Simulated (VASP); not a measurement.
# Si10H5Cl in VASP: notebook

Runs on Si10H5Cl. Level: PBE. Tasks: single point.

All numbers are computed with VASP 6.6.1; they aren't measurements. Logs are shortened: lines on timing, memory, paths and dates and some standing lists are left out, and cuts for length are marked.

## (1) The cell of the first run

The cell holds a slab with vacuum, 32 atoms: a = 7.679 Å, b = 7.679 Å, c = 18.254 Å, α = 90.00°, β = 90.00°, γ = 90.00°.

## (2) Single point, PBE

INCAR reads:

```
ALGO     = Normal         # electronic algorithm
EDIFF    = 1E-7           # SCF threshold, eV
ENCUT    = 520            # plane-wave cutoff, eV
GGA      = PE             # functional
ISIF     = 2              # what is computed and relaxed
ISMEAR   = -1             # smearing method
LASPH    = T              # aspherical terms in the spheres
LCHARG   = F              # write CHGCAR
LREAL    = Auto         
LWAVE    = F              # write WAVECAR
NBANDS   = 74             # bands
NELM     = 80             # most SCF steps
PREC     = Accurate       # precision mode
SIGMA    = 0.02           # smearing width, eV
```

KPOINTS reads:

```
k-points
0
Gamma
  2 2 1
```

POSCAR reads:

```
Si10H5Cl
1.0
    7.6791800000      0.0000000000      0.0000000000
    0.0000000000      7.6791800000      0.0000000000
    0.0000000000      0.0000000000     18.2543620000
H Si Cl
10 20 2
Direct
    0.4093920000      0.0000000000      0.0547814000
    0.0906080000      0.0000000000      0.0547814000
    0.9093920000      0.0000000000      0.0547814000
    0.5906080000      0.0000000000      0.0547814000
    0.4093920000      0.5000000000      0.0547814000
    0.0906080000      0.5000000000      0.0547814000
    0.9093920000      0.5000000000      0.0547814000
    0.5906080000      0.5000000000      0.0547814000
    0.2495019990      0.4740620952      0.4716608889
    0.7496106786      0.4738643880      0.4717125940
    0.2500000000      0.0000000000      0.1021948000
    0.7500000000      0.0000000000      0.1021948000
    0.2500000000      0.5000000000      0.1021948000
    0.7500000000      0.5000000000      0.1021948000
    0.2502655551      0.2500878140      0.1733998060
    0.7503024068      0.2500723467      0.1734064543
    0.2499248849      0.7498762154      0.1795042015
    0.7499475496      0.7498931430      0.1795009898
    0.0002906197      0.2512873634      0.2458597100
    0.5002715623      0.2513531549      0.2458327030
   -0.0000986061      0.7493077558      0.2569132491
    0.4999124917      0.7492917952      0.2568965113
   -0.0003463688      0.0115999638      0.3261390524
    0.4996035971      0.0116243649      0.3260769432
   -0.0002605801      0.4883508374      0.3273195056
    0.4997975456      0.4883716986      0.3273347475
    0.2496585483      0.0940119930      0.3926187809
    0.7495747058      0.0938462760      0.3925925845
    0.2497124470      0.4092785006      0.3941504422
    0.7497328261      0.4091520145      0.3941913880
    0.2506171567      0.9936771108      0.4989785448
    0.7501475757      0.9929656689      0.4988712938
```

Potentials or basis: VASP PAW PBE potentials, release 64 (H, Si, Cl).

Launch:

```console
> cat potpaw_PBE.64/H/POTCAR potpaw_PBE.64/Si/POTCAR potpaw_PBE.64/Cl/POTCAR > POTCAR
> mpirun -np 1 vasp_std > vasp.out
```

OUTCAR:

```text
EDIFF = 1E-7
   ENCUT = 520
   GGA = PE
   ISIF = 2
   ISMEAR = -1
   LASPH = T
   LREAL = Auto
   NELM = 80
   PREC = Accurate

 ion  position               nearest neighbor table
   1  0.409  0.000  0.055-  11 1.50
   2  0.091  0.000  0.055-  11 1.50
   3  0.909  0.000  0.055-  12 1.50
   4  0.591  0.000  0.055-  12 1.50
   5  0.409  0.500  0.055-  13 1.50
   6  0.091  0.500  0.055-  13 1.50
   7  0.909  0.500  0.055-  14 1.50
   8  0.591  0.500  0.055-  14 1.50
   9  0.250  0.474  0.472-  29 1.50
  10  0.750  0.474  0.472-  30 1.50
  11  0.250  0.000  0.102-   1 1.50   2 1.50  15 2.32  17 2.38
  12  0.750  0.000  0.102-   3 1.50   4 1.50  16 2.32  18 2.38
  13  0.250  0.500  0.102-   5 1.50   6 1.50  15 2.32  17 2.38
  14  0.750  0.500  0.102-   7 1.50   8 1.50  16 2.32  18 2.38
  15  0.250  0.250  0.173-  13 2.32  11 2.32  20 2.33  19 2.33
  16  0.750  0.250  0.173-  14 2.32  12 2.32  20 2.33  19 2.33
[... 12 lines left out ...]
  29  0.250  0.409  0.394-   9 1.50  25 2.35  26 2.35  27 2.42
  30  0.750  0.409  0.394-  10 1.50  26 2.35  25 2.35  28 2.42
  31  0.251  0.994  0.499-  27 2.09
  32  0.750  0.993  0.499-  28 2.09

  LATTYP: Found a simple tetragonal cell.
 ALAT       =     7.6791800000
 C/A-ratio  =     2.3771238596

  Lattice vectors:

 A1 = (   7.6791800000,   0.0000000000,   0.0000000000)
 A2 = (   0.0000000000,   7.6791800000,   0.0000000000)
 A3 = (   0.0000000000,   0.0000000000,  18.2543620000)

Analysis of symmetry for initial positions (statically):
=====================================================================
 Subroutine PRICEL returns:
 Original cell was already a primitive cell.

 Routine SETGRP: Setting up the symmetry group for a
 simple tetragonal supercell.

 Subroutine GETGRP returns: Found  1 space group operations
 (whereof  1 operations were pure point group operations)
 out of a pool of 16 trial point group operations.

The static configuration has the point symmetry C_1 .

Analysis of symmetry for dynamics (positions and initial velocities):
=====================================================================
 Subroutine PRICEL returns:
 Original cell was already a primitive cell.

 Routine SETGRP: Setting up the symmetry group for a
 simple tetragonal supercell.

 Subroutine GETGRP returns: Found  1 space group operations
 (whereof  1 operations were pure point group operations)
 out of a pool of 16 trial point group operations.

The dynamic configuration has the point symmetry C_1 .

 Subroutine INISYM returns: Found  1 space group operations
 (whereof  1 operations are pure point group operations),
 and found     1 'primitive' translations

----------------------------------------------------------------------------------------

                                     Primitive cell

  volume of cell :    1076.4562

  direct lattice vectors                    reciprocal lattice vectors
     7.679180000  0.000000000  0.000000000     0.130222237  0.000000000  0.000000000
     0.000000000  7.679180000  0.000000000     0.000000000  0.130222237  0.000000000
     0.000000000  0.000000000 18.254362000     0.000000000  0.000000000  0.054781427

  length of vectors
     7.679180000  7.679180000 18.254362000     0.130222237  0.130222237  0.054781427

  position of ions in fractional coordinates (direct lattice)
     0.409392000  0.000000000  0.054781400
     0.090608000  0.000000000  0.054781400
     0.909392000  0.000000000  0.054781400
     0.590608000  0.000000000  0.054781400
     0.409392000  0.500000000  0.054781400
     0.090608000  0.500000000  0.054781400
[... 24 lines left out ...]
     0.250617157  0.993677111  0.498978545
     0.750147576  0.992965669  0.498871294

  ion indices of the primitive-cell ions
   primitive index   ion index
                 1           1
                 2           2
                 3           3
                 4           4
                 5           5
                 6           6
[... 24 lines left out ...]
                31          31
                32          32

----------------------------------------------------------------------------------------

 KPOINTS: k-points

Automatic generation of k-mesh.
 Grid dimensions read from file:
 generate k-points for:    2    2    1

 Generating k-lattice:

  Cartesian coordinates                     Fractional coordinates (reciprocal lattice)
     0.065111119  0.000000000  0.000000000     0.500000000  0.000000000  0.000000000
     0.000000000  0.065111119  0.000000000     0.000000000  0.500000000  0.000000000
     0.000000000  0.000000000  0.054781427     0.000000000  0.000000000  1.000000000

  Length of vectors
     0.065111119  0.065111119  0.054781427

  Shift w.r.t. Gamma in fractional coordinates (k-lattice)
     0.000000000  0.000000000  0.000000000

 Subroutine IBZKPT returns following result:
 ===========================================

 Found      4 irreducible k-points:

 Following reciprocal coordinates:
            Coordinates               Weight
  0.000000  0.000000  0.000000      1.000000
  0.500000  0.000000  0.000000      1.000000
  0.000000  0.500000  0.000000      1.000000
  0.500000  0.500000  0.000000      1.000000
   k-points           NKPTS =      4   k-points in BZ     NKDIM =      4   number of bands    NBANDS=     74
   number of dos      NEDOS =    301   number of ions     NIONS =     32
   total plane-waves  NPLWV = 504000
   dimension x,y,z NGX =    60 NGY =   60 NGZ =  140
   dimension x,y,z NGXF=   120 NGYF=  120 NGZF=  280
   ions per type =              10  20   2
   NGX,Y,Z   is equivalent  to a cutoff of  12.99, 12.99, 12.75 a.u.
   NGXF,Y,Z  is equivalent  to a cutoff of  25.98, 25.98, 25.50 a.u.
 SYSTEM =  unknown system
   PREC   = accura    normal or accurate (medium, high low for compatibility)
   ISTART =      0    job   : 0-new  1-cont  2-samecut
   ICHARG =      2    charge: 1-file 2-atom 10-const
   ISPIN  =      1    spin polarized calculation?
   LNONCOLLINEAR =      F non collinear calculations
   LSORBIT =      F    spin-orbit coupling
   LASPH  =      T    aspherical Exc in radial PAW
   ENCUT  =  520.0 eV  38.22 Ry    6.18 a.u.  14.28 14.28 33.94*2*pi/ulx,y,z
   NELM   =     80;   NELMIN=  2; NELMDL= -5     # of ELM steps
   EDIFF  = 0.1E-06   stopping-criterion for ELM
   LREAL  =      T    real-space projection
   EDIFFG = 0.1E-05   stopping-criterion for IOM
   NSW    =      0    number of steps for IOM
   IBRION =     -1    ionic relax: 0-MD 1-quasi-New 2-CG
   NFREE  =      0    steps in history (QN), initial steepest desc. (CG)
   ISIF   =      2    stress and relaxation
   ISYM   =      2    0-nonsym 1-usesym 2-fastsym
   POTIM  = 0.5000    time-step for ionic-motion
   TEBEG  =    0.0;   TEEND  =   0.0 temperature during run
   PSTRESS=    0.0 pullay stress
   NELECT =     104.0000    total number of electrons
   NUPDOWN=      -1.0000    fix difference up-down
   EMIN   =  10.00;   EMAX   =-10.00  energy-range for DOS
   EFERMI =   0.00;   METHOD = LEGACY
   ISMEAR =    -1;   SIGMA  =   0.02  broadening in eV -4-tet -1-fermi 0-gaus
   EFERMI_NEDOS =   21; number of points for ismear=-14 and -15
   IALGO  =     38    algorithm
   IMIX   =      4    mixing-type and parameters
     AMIX     =   0.40;   BMIX     =  1.00
     AMIX_MAG =   1.60;   BMIX_MAG =  1.00
  volume/ion in A,a.u.               =      33.64       227.01
  Fermi-wavevector in a.u.,A,eV,Ry     =   0.751197  1.419556  7.677725  0.564297
  Thomas-Fermi vector in A             =   1.848123
   LORBIT       =      0    0 simple, 1 ext, 2 COOP (PROOUT), +10 PAW based schemes
   GGA     = PE    functional components
   LHFCALC =     F    Hartree Fock is set to
   AEXX    =    0.0000 exact exchange contribution
   IVDW    =     0    specifies the selected vdW correction
   LEPSILON=     F    determine dielectric tensor
   LRPA    =     F    only Hartree local field effects (RPA)
 non-spin polarized calculation
  energy-cutoff  :      520.00
  volume of cell :     1076.46
 maximum number of plane-waves:     29043
 NGX is ok and might be reduce to    60

 number of electron     104.0000007 magnetization

 Free energy of the ion-electron system (eV)
  ---------------------------------------------------
  ext. energy  EPLUGINS =         0.00000000
  ---------------------------------------------------
  free energy    TOTEN  =      -145.51665969 eV

  energy without entropy =     -145.51665969  energy(sigma->0) =     -145.51665969

 E-fermi :  -0.3179     XC(G=0):  -4.9652

 val. band max:       -0.8038955421   @ k =   0.0000   0.5000   0.0000
 cond. band min:       0.4974758120   @ k =   0.0000   0.0000   0.0000
 fundamental gap:      1.3013713541
 Fermi energy:        -0.3179427681

 k-point     1 :       0.0000    0.0000    0.0000
  band No.  band energies     occupation
      1     -16.2630      2.00000
      2     -16.1451      2.00000
      3     -11.9608      2.00000
      4     -10.8848      2.00000
      5     -10.1446      2.00000
      6     -10.0877      2.00000
[... 56 lines left out ...]
     63       2.0682      0.00000
     64       2.4235      0.00000

 k-point     2 :       0.5000    0.0000    0.0000
  band No.  band energies     occupation
      1     -16.2054      2.00000
      2     -16.2043      2.00000
      3     -11.4372      2.00000
      4     -11.4370      2.00000
      5     -10.4316      2.00000
      6     -10.4313      2.00000
[... 56 lines left out ...]
     63       2.4685      0.00000
     64       2.4690      0.00000

 k-point     3 :       0.0000    0.5000    0.0000
  band No.  band energies     occupation
      1     -16.2627      2.00000
      2     -16.1450      2.00000
      3     -11.6567      2.00000
      4     -11.1765      2.00000
      5     -10.6059      2.00000
      6     -10.0049      2.00000
[... 56 lines left out ...]
     63       2.3914      0.00000
     64       2.5361      0.00000

 k-point     4 :       0.5000    0.5000    0.0000
  band No.  band energies     occupation
      1     -16.2052      2.00000
      2     -16.2041      2.00000
      3     -11.1222      2.00000
      4     -11.1219      2.00000
      5     -10.6666      2.00000
      6     -10.6666      2.00000
[... 56 lines left out ...]
     63       3.0038      0.00000
     64       3.0040      0.00000
 [bands above 64 left out]

------------------------ aborting loop because EDIFF is reached ----------------------------------------

  FORCE on cell =-STRESS in cart. coord.  units (eV):
  Direction    XX          YY          ZZ          XY          YZ          ZX
  --------------------------------------------------------------------------------------
  -------------------------------------------------------------------------------------
  Total       17.0873122      1.1588880     -0.4094071      0.0093708      0.0745937      0.0377882
  in kB       25.4324373      1.7248674     -0.6093539      0.0139473      0.1110239      0.0562432
  external PRESSURE =       8.8493169 kB  Pullay stress =       0.0000000 kB

 VOLUME and BASIS-vectors are now :
 -----------------------------------------------------------------------------
  energy-cutoff  :      520.00
  volume of cell :     1076.46
      direct lattice vectors                 reciprocal lattice vectors
     7.679180000  0.000000000  0.000000000     0.130222237  0.000000000  0.000000000
     0.000000000  7.679180000  0.000000000     0.000000000  0.130222237  0.000000000
     0.000000000  0.000000000 18.254362000     0.000000000  0.000000000  0.054781427

 POSITION                                       TOTAL-FORCE (eV/Angst)
 -----------------------------------------------------------------------------------
      3.14379      0.00000      1.00000        -0.630219     -0.082673      0.003830
      0.69580      0.00000      1.00000         0.629863     -0.080100      0.004560
      6.98338      0.00000      1.00000        -0.630255     -0.082634      0.003657
      4.53539      0.00000      1.00000         0.629912     -0.080018      0.004577
      3.14379      3.83959      1.00000        -0.629503      0.082915      0.000518
      0.69580      3.83959      1.00000         0.629247      0.080336      0.001026
[... 24 lines left out ...]
      1.92453      7.63063      9.10853        -0.004882      0.009106     -0.012990
      5.76052      7.62516      9.10658        -0.000497      0.012384     -0.013479
 -----------------------------------------------------------------------------------
    total drift:                                0.000549      0.002316      0.005162

  FREE ENERGIE OF THE ION-ELECTRON SYSTEM (eV)
  ---------------------------------------------------
  free  energy   TOTEN  =      -145.5166596879 eV

  energy  without entropy=     -145.5166596879  energy(sigma->0) =     -145.51665969
```

Wall time 7.5 min (1 thread of Intel Xeon 6975P-C (Granite Rapids), shared host); peak memory 1 GiB.

What came out:

```
Free energy            : -145.5167 eV
Largest force          : 0.636 eV/Å
Band gap on the k mesh : 1.30 eV
```

Forces in eV/Å, atoms in the order of the input:
```
H   -0.630 -0.083  0.004
H    0.630 -0.080  0.005
H   -0.630 -0.083  0.004
H    0.630 -0.080  0.005
H   -0.630  0.083  0.001
H    0.629  0.080  0.001
H   -0.630  0.083  0.000
H    0.629  0.080  0.001
H    0.003  0.001 -0.010
H    0.003  0.001 -0.010
Si   0.000 -0.246  0.015
Si   0.000 -0.246  0.014
Si  -0.001  0.241 -0.006
Si   0.002  0.240 -0.005
Si  -0.002 -0.003  0.005
Si  -0.003 -0.002  0.004
Si   0.000 -0.002 -0.001
Si  -0.001 -0.003 -0.001
Si  -0.007 -0.001 -0.010
Si  -0.005 -0.001 -0.008
Si   0.000  0.007 -0.006
Si  -0.001  0.007 -0.005
Si   0.004  0.008 -0.003
Si   0.004  0.010 -0.001
Si   0.001  0.007 -0.011
Si   0.002  0.007 -0.012
Si   0.003 -0.021  0.016
Si   0.002 -0.021  0.018
Si   0.001 -0.003  0.012
Si   0.000 -0.003  0.011
Cl  -0.005  0.009 -0.013
Cl   0.000  0.012 -0.013
```

Caveat: there is no dipole correction, which matters where the two faces differ.

(Continued in part 2 of 2.)
